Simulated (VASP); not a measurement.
# TaIr2PtAu3 (R-3m) in VASP: single point with PBE

Aim: the single point of TaIr2PtAu3 with PBE.

All numbers are computed with VASP 6.6.1; they aren't measurements. Logs are shortened: lines on timing, memory, paths and dates and some standing lists are left out, and cuts for length are marked.

### 1 The cell of the first run

Symmetry: R-3m, No. 166, trigonal system. Conventional cell: a = 5.344 Å, b = 5.344 Å, c = 14.899 Å, α = 90.00°, β = 90.00°, γ = 120.00°. Within 4.0 Å of Ta (site symmetry -3m) lie 6 Au at 2.92 Å and 6 Ir at 3.09 Å and 6 Pt at 3.96 Å. Ir (site symmetry 3m) has 1 Pt at 2.67 Å and 3 Au at 2.77 Å and 3 Ta at 3.09 Å and 3 Ir at 3.11 Å within 3.5 Å. Pt (site symmetry -3m) has 2 Ir at 2.67 Å and 6 Au at 2.67 Å within 3.5 Å. Au (site symmetry 2/m) has 2 Pt at 2.67 Å and 4 Au at 2.67 Å and 2 Ir at 2.77 Å and 2 Ta at 2.92 Å within 3.5 Å.

The cell was generated, and may not be a known phase.

### 2 Single point, PBE

The input, INCAR:

```
ALGO     = Normal         # electronic algorithm
EDIFF    = 1E-6           # SCF threshold, eV
ENCUT    = 500            # plane-wave cutoff, eV
GGA      = PE             # functional
GGA_COMPAT= False        
ISIF     = 2              # what is computed and relaxed
ISMEAR   = 0              # smearing method
LASPH    = True           # aspherical terms in the spheres
LCHARG   = False          # write CHGCAR
LREAL    = False          # projectors in reciprocal space
LWAVE    = False          # write WAVECAR
NBANDS   = 45             # bands
NELM     = 120            # most SCF steps
PREC     = Accurate       # precision mode
SIGMA    = 0.2            # smearing width, eV
```

The input, KPOINTS:

```
k-points
0
Gamma
  4 4 4
```

The input, POSCAR:

```
TaIr2PtAu3
1.0
    2.6720388181      1.5427023324      4.9664174402
   -2.6720388181      1.5427023324      4.9664174402
    0.0000000000     -3.0854046604      4.9664174416
Ta Ir Pt Au
1 2 1 3
Direct
    0.0000000000      0.0000000000      0.0000000000
    0.3209601949      0.3209601949      0.3209601949
    0.6790398051      0.6790398051      0.6790398051
    0.5000000000      0.5000000000      0.5000000000
    0.0000000000      0.0000000000      0.5000000000
    0.5000000000      0.0000000000      0.0000000000
    0.0000000000      0.5000000000      0.0000000000
```

Potentials or basis: VASP PAW PBE potentials, release 64 (Ta_pv, Ir, Pt, Au).

On the command line:

```sh
cat potpaw_PBE.64/Ta_pv/POTCAR potpaw_PBE.64/Ir/POTCAR potpaw_PBE.64/Pt/POTCAR potpaw_PBE.64/Au/POTCAR > POTCAR
mpirun -np 1 vasp_std > vasp.out
```

OUTCAR:

```text
EDIFF = 1E-6
   ENCUT = 500
   GGA = PE
   ISIF = 2
   ISMEAR = 0
   LASPH = True
   LREAL = False
   NELM = 120
   PREC = Accurate

 ion  position               nearest neighbor table
   1  0.000  0.000  0.000-   6 2.92   7 2.92   7 2.92   6 2.92   5 2.92   5 2.92   2 3.09   3 3.09
                             2 3.09   3 3.09   2 3.09   3 3.09
   2  0.321  0.321  0.321-   4 2.67   5 2.77   6 2.77   7 2.77   1 3.09   1 3.09   1 3.09   3 3.11
                             3 3.11   3 3.11
   3  0.679  0.679  0.679-   4 2.67   5 2.77   6 2.77   7 2.77   1 3.09   1 3.09   1 3.09   2 3.11
                             2 3.11   2 3.11
   4  0.500  0.500  0.500-   2 2.67   3 2.67   5 2.67   5 2.67   6 2.67   6 2.67   7 2.67   7 2.67

   5  0.000  0.000  0.500-   4 2.67   4 2.67   6 2.67   7 2.67   7 2.67   6 2.67   2 2.77   3 2.77
                             1 2.92   1 2.92
   6  0.500  0.000  0.000-   7 2.67   7 2.67   4 2.67   4 2.67   5 2.67   5 2.67   2 2.77   3 2.77
                             1 2.92   1 2.92
   7  0.000  0.500  0.000-   6 2.67   6 2.67   5 2.67   4 2.67   4 2.67   5 2.67   2 2.77   3 2.77
                             1 2.92   1 2.92

  LATTYP: Found a trigonal (rhomboedric) cell.
 ALAT       =     5.8467960561
 COS(alpha) =     0.5822854230

  Lattice vectors:

 A1 = (   2.6720388181,   1.5427023324,   4.9664174402)
 A2 = (  -2.6720388181,   1.5427023324,   4.9664174402)
 A3 = (   0.0000000000,  -3.0854046604,   4.9664174416)

Analysis of symmetry for initial positions (statically):
=====================================================================
 Subroutine PRICEL returns:
 Original cell was already a primitive cell.

 Routine SETGRP: Setting up the symmetry group for a
 trigonal (rhombohedral) supercell.

 Subroutine GETGRP returns: Found 12 space group operations
 (whereof 12 operations were pure point group operations)
 out of a pool of 12 trial point group operations.

The static configuration has the point symmetry D_3d.

Analysis of symmetry for dynamics (positions and initial velocities):
=====================================================================
 Subroutine PRICEL returns:
 Original cell was already a primitive cell.

 Routine SETGRP: Setting up the symmetry group for a
 trigonal (rhombohedral) supercell.

 Subroutine GETGRP returns: Found 12 space group operations
 (whereof 12 operations were pure point group operations)
 out of a pool of 12 trial point group operations.

The dynamic configuration has the point symmetry D_3d.

 Subroutine INISYM returns: Found 12 space group operations
 (whereof 12 operations are pure point group operations),
 and found     1 'primitive' translations

----------------------------------------------------------------------------------------

                                     Primitive cell

  volume of cell :     122.8342

  direct lattice vectors                    reciprocal lattice vectors
     2.672038818  1.542702332  4.966417440     0.187123030  0.108035532  0.067117462
    -2.672038818  1.542702332  4.966417440    -0.187123030  0.108035532  0.067117462
     0.000000000 -3.085404660  4.966417442     0.000000000 -0.216071063  0.067117462

  length of vectors
     5.846796056  5.846796056  5.846796056     0.226255294  0.226255294  0.226255294

  position of ions in fractional coordinates (direct lattice)
     0.000000000  0.000000000  0.000000000
     0.320960195  0.320960195  0.320960195
     0.679039805  0.679039805  0.679039805
     0.500000000  0.500000000  0.500000000
     0.000000000  0.000000000  0.500000000
     0.500000000  0.000000000  0.000000000
     0.000000000  0.500000000  0.000000000

  ion indices of the primitive-cell ions
   primitive index   ion index
                 1           1
                 2           2
                 3           3
                 4           4
                 5           5
                 6           6
                 7           7

----------------------------------------------------------------------------------------

 KPOINTS: k-points

Automatic generation of k-mesh.
 Grid dimensions read from file:
 generate k-points for:    4    4    4

 Generating k-lattice:

  Cartesian coordinates                     Fractional coordinates (reciprocal lattice)
     0.046780758  0.027008883  0.016779365     0.250000000  0.000000000  0.000000000
    -0.046780758  0.027008883  0.016779365     0.000000000  0.250000000  0.000000000
     0.000000000 -0.054017766  0.016779365     0.000000000  0.000000000  0.250000000

  Length of vectors
     0.056563824  0.056563824  0.056563824

  Shift w.r.t. Gamma in fractional coordinates (k-lattice)
     0.000000000  0.000000000  0.000000000

 Subroutine IBZKPT returns following result:
 ===========================================

 Found     13 irreducible k-points:

 Following reciprocal coordinates:
            Coordinates               Weight
  0.000000  0.000000  0.000000      1.000000
  0.250000  0.000000  0.000000      6.000000
  0.500000  0.000000  0.000000      3.000000
  0.250000  0.250000  0.000000      6.000000
  0.500000  0.250000  0.000000     12.000000
 -0.250000  0.250000  0.000000      6.000000
  0.500000  0.500000  0.000000      3.000000
  0.250000  0.250000  0.250000      2.000000
  0.500000  0.250000  0.250000      6.000000
 -0.250000  0.250000  0.250000      6.000000
  0.500000  0.500000  0.250000      6.000000
 -0.250000  0.500000  0.250000      6.000000
  0.500000  0.500000  0.500000      1.000000
   k-points           NKPTS =     13   k-points in BZ     NKDIM =     13   number of bands    NBANDS=     45
   number of dos      NEDOS =    301   number of ions     NIONS =      7
   total plane-waves  NPLWV = 110592
   dimension x,y,z NGX =    48 NGY =   48 NGZ =   48
   dimension x,y,z NGXF=    96 NGYF=   96 NGZF=   96
   ions per type =               1   2   1   3
   NGX,Y,Z   is equivalent  to a cutoff of  13.65, 13.65, 13.65 a.u.
   NGXF,Y,Z  is equivalent  to a cutoff of  27.30, 27.30, 27.30 a.u.
 SYSTEM =  unknown system
   PREC   = accura    normal or accurate (medium, high low for compatibility)
   ISTART =      0    job   : 0-new  1-cont  2-samecut
   ICHARG =      2    charge: 1-file 2-atom 10-const
   ISPIN  =      1    spin polarized calculation?
   LNONCOLLINEAR =      F non collinear calculations
   LSORBIT =      F    spin-orbit coupling
   LASPH  =      T    aspherical Exc in radial PAW
   ENCUT  =  500.0 eV  36.75 Ry    6.06 a.u.  10.66 10.66 10.66*2*pi/ulx,y,z
   NELM   =    120;   NELMIN=  2; NELMDL= -5     # of ELM steps
   EDIFF  = 0.1E-05   stopping-criterion for ELM
   LREAL  =      F    real-space projection
   EDIFFG = 0.1E-04   stopping-criterion for IOM
   NSW    =      0    number of steps for IOM
   IBRION =     -1    ionic relax: 0-MD 1-quasi-New 2-CG
   NFREE  =      0    steps in history (QN), initial steepest desc. (CG)
   ISIF   =      2    stress and relaxation
   ISYM   =      2    0-nonsym 1-usesym 2-fastsym
   POTIM  = 0.5000    time-step for ionic-motion
   TEBEG  =    0.0;   TEEND  =   0.0 temperature during run
   PSTRESS=    0.0 pullay stress
   NELECT =      72.0000    total number of electrons
   NUPDOWN=      -1.0000    fix difference up-down
   EMIN   =  10.00;   EMAX   =-10.00  energy-range for DOS
   EFERMI =   0.00;   METHOD = LEGACY
   ISMEAR =     0;   SIGMA  =   0.20  broadening in eV -4-tet -1-fermi 0-gaus
   EFERMI_NEDOS =   21; number of points for ismear=-14 and -15
   IALGO  =     38    algorithm
   IMIX   =      4    mixing-type and parameters
     AMIX     =   0.40;   BMIX     =  1.00
     AMIX_MAG =   1.60;   BMIX_MAG =  1.00
  volume/ion in A,a.u.               =      17.55       118.42
  Fermi-wavevector in a.u.,A,eV,Ry     =   1.370080  2.589075 25.539751  1.877119
  Thomas-Fermi vector in A             =   2.495898
   LORBIT       =      0    0 simple, 1 ext, 2 COOP (PROOUT), +10 PAW based schemes
   GGA     = PE    functional components
   LHFCALC =     F    Hartree Fock is set to
   AEXX    =    0.0000 exact exchange contribution
   IVDW    =     0    specifies the selected vdW correction
   LEPSILON=     F    determine dielectric tensor
   LRPA    =     F    only Hartree local field effects (RPA)
 non-spin polarized calculation
 Gauss-broadening in eV      SIGMA  =   0.20
  energy-cutoff  :      500.00
  volume of cell :      122.83
 maximum number of plane-waves:      3163
 NGX is ok and might be reduce to    48

 number of electron      72.0000004 magnetization

 Free energy of the ion-electron system (eV)
  ---------------------------------------------------
  ext. energy  EPLUGINS =         0.00000000
  ---------------------------------------------------
  free energy    TOTEN  =       -41.70230040 eV

  energy without entropy =      -41.57191523  energy(sigma->0) =      -41.63710782

 E-fermi :   8.1812     XC(G=0): -12.5974

 val. band max:        8.1000396259   @ k =   0.5000   0.5000   0.2500
 cond. band min:       8.1865105782   @ k =   0.5000   0.0000   0.0000
 fundamental gap:      0.0864709522
 Fermi energy:         8.1812490991

 k-point     1 :       0.0000    0.0000    0.0000
  band No.  band energies     occupation
      1     -27.6099      2.00000
      2     -27.3242      2.00000
      3     -27.3242      2.00000
      4      -1.7813      2.00000
      5       0.1958      2.00000
      6       0.5505      2.00000
[... 37 lines left out ...]
     44      11.3288      0.00000
     45      12.9855      0.00000

 k-point     2 :       0.2500    0.0000    0.0000
  band No.  band energies     occupation
      1     -27.6110      2.00000
      2     -27.3251      2.00000
      3     -27.3241      2.00000
      4      -1.1578      2.00000
      5       0.5613      2.00000
      6       0.9041      2.00000
[... 520 lines left out ...]
 k-point    13 :       0.5000    0.5000    0.5000
  band No.  band energies     occupation
      1     -27.6166      2.00000
      2     -27.3256      2.00000
      3     -27.3256      2.00000
      4      -1.1708      2.00000
      5       0.2648      2.00000
      6       0.5882      2.00000
[... 37 lines left out ...]
     44      11.9260      0.00000
     45      12.7973      0.00000

------------------------ aborting loop because EDIFF is reached ----------------------------------------

  FORCE on cell =-STRESS in cart. coord.  units (eV):
  Direction    XX          YY          ZZ          XY          YZ          ZX
  --------------------------------------------------------------------------------------
  -------------------------------------------------------------------------------------
  Total       -0.2184920     -0.2184920     -0.1088432      0.0000000      0.0000000      0.0000000
  in kB       -2.8498818     -2.8498818     -1.4196863      0.0000000      0.0000000      0.0000000
  external PRESSURE =      -2.3731499 kB  Pullay stress =       0.0000000 kB

 VOLUME and BASIS-vectors are now :
 -----------------------------------------------------------------------------
  energy-cutoff  :      500.00
  volume of cell :      122.83
      direct lattice vectors                 reciprocal lattice vectors
     2.672038818  1.542702332  4.966417440     0.187123030  0.108035532  0.067117462
    -2.672038818  1.542702332  4.966417440    -0.187123030  0.108035532  0.067117462
     0.000000000 -3.085404660  4.966417442     0.000000000 -0.216071063  0.067117462

 POSITION                                       TOTAL-FORCE (eV/Angst)
 -----------------------------------------------------------------------------------
      0.00000      0.00000      0.00000        -0.000000      0.000000      0.000000
      0.00000      0.00000      4.78207        -0.000000      0.000000      0.001822
      0.00000      0.00000     10.11719        -0.000000     -0.000000     -0.001822
      0.00000      0.00000      7.44963        -0.000000      0.000000      0.000000
      0.00000     -1.54270      2.48321         0.000000      0.000000      0.000000
      1.33602      0.77135      2.48321        -0.000000      0.000000      0.000000
     -1.33602      0.77135      2.48321         0.000000      0.000000      0.000000
 -----------------------------------------------------------------------------------
    total drift:                                0.000000     -0.000000      0.000000

  FREE ENERGIE OF THE ION-ELECTRON SYSTEM (eV)
  ---------------------------------------------------
  free  energy   TOTEN  =       -41.7023004041 eV

  energy  without entropy=      -41.5719152309  energy(sigma->0) =      -41.63710782
```

Run time: 3.6 min. Hardware: 1 thread of Intel Xeon 8481C, shared host; peak memory 0.37 GiB.

What came out:

```yaml
Free_energy: -41.7023 eV
Pressure: -0.2 GPa
Band_gap_on_the_k_mesh: zero (bands 36 and 37 overlap by 0.70 eV)
```

Caveat: spin-orbit coupling is left out, which moves the levels of the heavy elements.

The gap in the log of VASP goes by the Fermi energy; the results here count the filled bands.